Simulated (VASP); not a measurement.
A run of VASP 6.6.1 is set up as follows.

File INCAR:

```
PREC     = Accurate       # precision mode
ENCUT    = 520            # plane-wave cutoff, eV
EDIFF    = 1E-6           # SCF threshold, eV
ISMEAR   = 0              # smearing method
SIGMA    = 0.05           # smearing width, eV
LREAL    = F              # projectors in reciprocal space
LASPH    = T              # aspherical terms in the spheres
NELM     = 150            # most SCF steps
ALGO     = Normal         # electronic algorithm
ISIF     = 2              # what is computed and relaxed
LWAVE    = F              # write WAVECAR
LCHARG   = F              # write CHGCAR
MAGMOM   = 0 0 6 0 0 0    # initial moments
LORBIT   = 11             # projections on sites
LSORBIT  = T              # spin-orbit coupling
GGA_COMPAT= F            
LORBMOM  = T            
LMAXMIX  = 6              # l up to which the mixer works
GGA      = PE             # functional
NBANDS   = 34             # bands
```

Contents of KPOINTS:

```
regular mesh
0
Gamma
  10 10 10
```

File POSCAR:

```
CmC
1.0
    0.0000000000      2.7059719712      2.7059719712
    2.7059719712      0.0000000000      2.7059719712
    2.7059719712      2.7059719712      0.0000000000
Cm C
1 1
Direct
    0.0000000000      0.0000000000      0.0000000000
    0.2500000000      0.2500000000      0.2500000000
```

Potentials or basis: VASP PAW PBE potentials, release 64 (Cm, C).

Launch:

```bash
$ cat potpaw_PBE.64/Cm/POTCAR potpaw_PBE.64/C/POTCAR > POTCAR
$ mpirun -np 1 vasp_ncl > vasp.out
```

Problem. Predict the net moment.

Solution. 5.76 μB per cell.

Problem. Predict the pressure.

Solution. -2.3 GPa.

Moments on the atoms (μB; x, y, z):
```
Cm   0.00  0.00  6.08
C    0.00  0.00 -0.31
```

Caveat: the magnetic or orbital state may not be the lowest. The state reached can hang on the start; a lower one may exist.

Time and hardware: the PBE single point with spin-orbit coupling behind this (2 atoms in its input) took 17 min (wall time) on one MPI rank of Intel Xeon 6975P-C (Granite Rapids). The host was shared with other jobs, which can slow a run.
